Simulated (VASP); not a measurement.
# Yb3LuTi (Pm-3m) in VASP: single point with PBE

Aim: the single point of Yb3LuTi with PBE.

All numbers are computed with VASP 6.6.1; they aren't measurements. Logs are shortened: lines on timing, memory, paths and dates and some standing lists are left out, and cuts for length are marked.

## 1. The cell of the first run

The structure is cubic, space group Pm-3m (No. 221). Conventional cell: a = 4.813 Å, b = 4.813 Å, c = 4.813 Å, α = 90.00°, β = 90.00°, γ = 90.00°. Yb (site symmetry 4/mmm) has 2 Ti at 2.41 Å within 3.2 Å. Within 4.5 Å of Lu (site symmetry m-3m) lie 12 Yb at 3.40 Å and 8 Ti at 4.17 Å. Ti (site symmetry m-3m) has 6 Yb at 2.41 Å within 3.2 Å.

The cell was generated, and may not be a known phase.

## 2. Single point, PBE

Input file INCAR:

```
ALGO = Normal
EDIFF = 1E-7
ENCUT = 520
GGA = PE
ISIF = 2
ISMEAR = 0
LASPH = True
LCHARG = True
LELF = True
LREAL = False
LVHAR = True
LWAVE = False
NBANDS = 62
NELM = 100
PREC = Accurate
SIGMA = 0.1
```

Input file KPOINTS:

```
k-points
0
Gamma
  4 4 4
```

Input file POSCAR:

```
Yb3LuTi
1.0
    4.8130428300      0.0000000000      0.0000000000
    0.0000000000      4.8130428300      0.0000000000
    0.0000000000      0.0000000000      4.8130428300
Yb Lu Ti
3 1 1
Direct
    0.5000000000      0.0000000000      0.0000000000
    0.0000000000      0.5000000000      0.0000000000
    0.0000000000      0.0000000000      0.5000000000
    0.5000000000      0.5000000000      0.5000000000
    0.0000000000      0.0000000000      0.0000000000
```

Potentials or basis: VASP PAW PBE potentials, release 64 (Yb, Lu, Ti_sv).

Started as:

```console
$ cat potpaw_PBE.64/Yb/POTCAR potpaw_PBE.64/Lu/POTCAR potpaw_PBE.64/Ti_sv/POTCAR > POTCAR
$ mpirun -np 1 vasp_std > vasp.out
```

OUTCAR:

```text
EDIFF = 1E-7
   ENCUT = 520
   GGA = PE
   ISIF = 2
   ISMEAR = 0
   LASPH = True
   LREAL = False
   NELM = 100
   PREC = Accurate

 ion  position               nearest neighbor table
   1  0.500  0.000  0.000-   5 2.41   5 2.41   4 3.40   2 3.40   3 3.40   4 3.40   2 3.40   4 3.40
                             4 3.40   2 3.40   3 3.40   3 3.40   3 3.40   2 3.40
   2  0.000  0.500  0.000-   5 2.41   5 2.41   4 3.40   1 3.40   3 3.40   4 3.40   1 3.40   3 3.40
                             3 3.40   3 3.40   1 3.40   4 3.40   4 3.40   1 3.40
   3  0.000  0.000  0.500-   5 2.41   5 2.41   4 3.40   1 3.40   1 3.40   2 3.40   2 3.40   2 3.40
                             4 3.40   2 3.40   1 3.40   4 3.40   1 3.40   4 3.40
   4  0.500  0.500  0.500-   1 3.40   2 3.40   3 3.40   1 3.40   2 3.40   1 3.40   3 3.40   1 3.40
                             2 3.40   3 3.40   2 3.40   3 3.40
   5  0.000  0.000  0.000-   1 2.41   2 2.41   3 2.41   3 2.41   2 2.41   1 2.41

  LATTYP: Found a simple cubic cell.
 ALAT       =     4.8130428300

  Lattice vectors:

 A1 = (   4.8130428300,   0.0000000000,   0.0000000000)
 A2 = (   0.0000000000,   4.8130428300,   0.0000000000)
 A3 = (   0.0000000000,   0.0000000000,   4.8130428300)

Analysis of symmetry for initial positions (statically):
=====================================================================
 Subroutine PRICEL returns:
 Original cell was already a primitive cell.

 Routine SETGRP: Setting up the symmetry group for a
 simple cubic supercell.

 Subroutine GETGRP returns: Found 48 space group operations
 (whereof 48 operations were pure point group operations)
 out of a pool of 48 trial point group operations.

The static configuration has the point symmetry O_h .

Analysis of symmetry for dynamics (positions and initial velocities):
=====================================================================
 Subroutine PRICEL returns:
 Original cell was already a primitive cell.

 Routine SETGRP: Setting up the symmetry group for a
 simple cubic supercell.

 Subroutine GETGRP returns: Found 48 space group operations
 (whereof 48 operations were pure point group operations)
 out of a pool of 48 trial point group operations.

The dynamic configuration has the point symmetry O_h .

 Subroutine INISYM returns: Found 48 space group operations
 (whereof 48 operations are pure point group operations),
 and found     1 'primitive' translations

----------------------------------------------------------------------------------------

                                     Primitive cell

  volume of cell :     111.4960

  direct lattice vectors                    reciprocal lattice vectors
     4.813042830  0.000000000  0.000000000     0.207768772  0.000000000  0.000000000
     0.000000000  4.813042830  0.000000000     0.000000000  0.207768772  0.000000000
     0.000000000  0.000000000  4.813042830     0.000000000  0.000000000  0.207768772

  length of vectors
     4.813042830  4.813042830  4.813042830     0.207768772  0.207768772  0.207768772

  position of ions in fractional coordinates (direct lattice)
     0.500000000  0.000000000  0.000000000
     0.000000000  0.500000000  0.000000000
     0.000000000  0.000000000  0.500000000
     0.500000000  0.500000000  0.500000000
     0.000000000  0.000000000  0.000000000

  ion indices of the primitive-cell ions
   primitive index   ion index
                 1           1
                 2           2
                 3           3
                 4           4
                 5           5

----------------------------------------------------------------------------------------

 KPOINTS: k-points

Automatic generation of k-mesh.
 Grid dimensions read from file:
 generate k-points for:    4    4    4

 Generating k-lattice:

  Cartesian coordinates                     Fractional coordinates (reciprocal lattice)
     0.051942193  0.000000000  0.000000000     0.250000000  0.000000000  0.000000000
     0.000000000  0.051942193  0.000000000     0.000000000  0.250000000  0.000000000
     0.000000000  0.000000000  0.051942193     0.000000000  0.000000000  0.250000000

  Length of vectors
     0.051942193  0.051942193  0.051942193

  Shift w.r.t. Gamma in fractional coordinates (k-lattice)
     0.000000000  0.000000000  0.000000000

 Subroutine IBZKPT returns following result:
 ===========================================

 Found     10 irreducible k-points:

 Following reciprocal coordinates:
            Coordinates               Weight
  0.000000  0.000000  0.000000      1.000000
  0.250000  0.000000  0.000000      6.000000
  0.500000  0.000000  0.000000      3.000000
  0.250000  0.250000  0.000000     12.000000
  0.500000  0.250000  0.000000     12.000000
  0.500000  0.500000  0.000000      3.000000
  0.250000  0.250000  0.250000      8.000000
  0.500000  0.250000  0.250000     12.000000
  0.500000  0.500000  0.250000      6.000000
  0.500000  0.500000  0.500000      1.000000
   k-points           NKPTS =     10   k-points in BZ     NKDIM =     10   number of bands    NBANDS=     62
   number of dos      NEDOS =    301   number of ions     NIONS =      5
   total plane-waves  NPLWV =  46656
   dimension x,y,z NGX =    36 NGY =   36 NGZ =   36
   dimension x,y,z NGXF=    72 NGYF=   72 NGZF=   72
   ions per type =               3   1   1
   NGX,Y,Z   is equivalent  to a cutoff of  12.43, 12.43, 12.43 a.u.
   NGXF,Y,Z  is equivalent  to a cutoff of  24.87, 24.87, 24.87 a.u.
 SYSTEM =  unknown system
   PREC   = accura    normal or accurate (medium, high low for compatibility)
   ISTART =      0    job   : 0-new  1-cont  2-samecut
   ICHARG =      2    charge: 1-file 2-atom 10-const
   ISPIN  =      1    spin polarized calculation?
   LNONCOLLINEAR =      F non collinear calculations
   LSORBIT =      F    spin-orbit coupling
   LASPH  =      T    aspherical Exc in radial PAW
   ENCUT  =  520.0 eV  38.22 Ry    6.18 a.u.   8.95  8.95  8.95*2*pi/ulx,y,z
   NELM   =    100;   NELMIN=  2; NELMDL= -5     # of ELM steps
   EDIFF  = 0.1E-06   stopping-criterion for ELM
   LREAL  =      F    real-space projection
   EDIFFG = 0.1E-05   stopping-criterion for IOM
   NSW    =      0    number of steps for IOM
   IBRION =     -1    ionic relax: 0-MD 1-quasi-New 2-CG
   NFREE  =      0    steps in history (QN), initial steepest desc. (CG)
   ISIF   =      2    stress and relaxation
   ISYM   =      2    0-nonsym 1-usesym 2-fastsym
   POTIM  = 0.5000    time-step for ionic-motion
   TEBEG  =    0.0;   TEEND  =   0.0 temperature during run
   PSTRESS=    0.0 pullay stress
   NELECT =     109.0000    total number of electrons
   NUPDOWN=      -1.0000    fix difference up-down
   EMIN   =  10.00;   EMAX   =-10.00  energy-range for DOS
   EFERMI =   0.00;   METHOD = LEGACY
   ISMEAR =     0;   SIGMA  =   0.10  broadening in eV -4-tet -1-fermi 0-gaus
   EFERMI_NEDOS =   21; number of points for ismear=-14 and -15
   IALGO  =     38    algorithm
   IMIX   =      4    mixing-type and parameters
     AMIX     =   0.40;   BMIX     =  1.00
     AMIX_MAG =   1.60;   BMIX_MAG =  1.00
  volume/ion in A,a.u.               =      22.30       150.48
  Fermi-wavevector in a.u.,A,eV,Ry     =   1.624790  3.070408 35.918604  2.639943
  Thomas-Fermi vector in A             =   2.718019
   LORBIT       =      0    0 simple, 1 ext, 2 COOP (PROOUT), +10 PAW based schemes
   GGA     = PE    functional components
   LHFCALC =     F    Hartree Fock is set to
   AEXX    =    0.0000 exact exchange contribution
   IVDW    =     0    specifies the selected vdW correction
   LEPSILON=     F    determine dielectric tensor
   LRPA    =     F    only Hartree local field effects (RPA)
 non-spin polarized calculation
 Gauss-broadening in eV      SIGMA  =   0.10
  energy-cutoff  :      520.00
  volume of cell :      111.50
 maximum number of plane-waves:      3024
 NGX is ok and might be reduce to    36

 number of electron     109.0000083 magnetization

 Free energy of the ion-electron system (eV)
  ---------------------------------------------------
  ext. energy  EPLUGINS =         0.00000000
  ---------------------------------------------------
  free energy    TOTEN  =       -18.29369199 eV

  energy without entropy =      -18.27973723  energy(sigma->0) =      -18.28671461

 E-fermi :   3.7477     XC(G=0): -11.4424

 val. band max:        3.6694850854   @ k =   0.5000   0.5000   0.2500
 cond. band min:       3.7559924548   @ k =   0.5000   0.5000   0.0000
 fundamental gap:      0.0865073694
 Fermi energy:         3.7477456230

 k-point     1 :       0.0000    0.0000    0.0000
  band No.  band energies     occupation
      1     -52.9053      2.00000
      2     -52.1036      2.00000
      3     -47.6441      2.00000
      4     -47.6400      2.00000
      5     -47.6400      2.00000
      6     -28.7969      2.00000
[... 54 lines left out ...]
     61       6.4609      0.00000
     62       6.4609      0.00000

 k-point     2 :       0.2500    0.0000    0.0000
  band No.  band energies     occupation
      1     -52.9052      2.00000
      2     -52.0990      2.00000
      3     -47.6534      2.00000
      4     -47.6426      2.00000
      5     -47.6400      2.00000
      6     -28.7953      2.00000
[... 54 lines left out ...]
     61       5.9338      0.00000
     62       6.1358      0.00000

 k-point     3 :       0.5000    0.0000    0.0000
  band No.  band energies     occupation
      1     -52.9052      2.00000
      2     -52.0944      2.00000
      3     -47.6650      2.00000
      4     -47.6428      2.00000
      5     -47.6399      2.00000
      6     -28.7937      2.00000
[... 444 lines left out ...]
     61       6.2373      0.00000
     62       6.2873      0.00000

 k-point    10 :       0.5000    0.5000    0.5000
  band No.  band energies     occupation
      1     -52.9051      2.00000
      2     -52.0759      2.00000
      3     -47.6648      2.00000
      4     -47.6648      2.00000
      5     -47.6648      2.00000
      6     -28.5807      2.00000
[... 54 lines left out ...]
     61       6.4972      0.00000
     62       6.5087      0.00000

------------------------ aborting loop because EDIFF is reached ----------------------------------------

  FORCE on cell =-STRESS in cart. coord.  units (eV):
  Direction    XX          YY          ZZ          XY          YZ          ZX
  --------------------------------------------------------------------------------------
  -------------------------------------------------------------------------------------
  Total       12.4481786     12.4481786     12.4481786      0.0000000      0.0000000      0.0000000
  in kB      178.8781166    178.8781166    178.8781166      0.0000000      0.0000000      0.0000000
  external PRESSURE =     178.8781166 kB  Pullay stress =       0.0000000 kB

 VOLUME and BASIS-vectors are now :
 -----------------------------------------------------------------------------
  energy-cutoff  :      520.00
  volume of cell :      111.50
      direct lattice vectors                 reciprocal lattice vectors
     4.813042830  0.000000000  0.000000000     0.207768772  0.000000000  0.000000000
     0.000000000  4.813042830  0.000000000     0.000000000  0.207768772  0.000000000
     0.000000000  0.000000000  4.813042830     0.000000000  0.000000000  0.207768772

 POSITION                                       TOTAL-FORCE (eV/Angst)
 -----------------------------------------------------------------------------------
      2.40652      0.00000      0.00000         0.000000      0.000000      0.000000
      0.00000      2.40652      0.00000         0.000000      0.000000      0.000000
      0.00000      0.00000      2.40652         0.000000      0.000000      0.000000
      2.40652      2.40652      2.40652         0.000000      0.000000      0.000000
      0.00000      0.00000      0.00000         0.000000      0.000000      0.000000
 -----------------------------------------------------------------------------------
    total drift:                                0.000000      0.000000     -0.000000

  FREE ENERGIE OF THE ION-ELECTRON SYSTEM (eV)
  ---------------------------------------------------
  free  energy   TOTEN  =       -18.2936919942 eV

  energy  without entropy=      -18.2797372285  energy(sigma->0) =      -18.28671461
```

It took 5.4 min on 1 thread of Oxide Virtual Turin-like, shared host; peak memory 0.23 GiB.

Results:

* Free energy: -18.2937 eV
* Pressure: 17.9 GPa
* Band gap on the k mesh: zero (an odd number of electrons rules out a gap without spin polarisation)

Caveat: the cell stands under pressure; spin-orbit coupling is left out, which moves the levels of the heavy elements.

The gap in the log of VASP goes by the Fermi energy; the results here count the filled bands.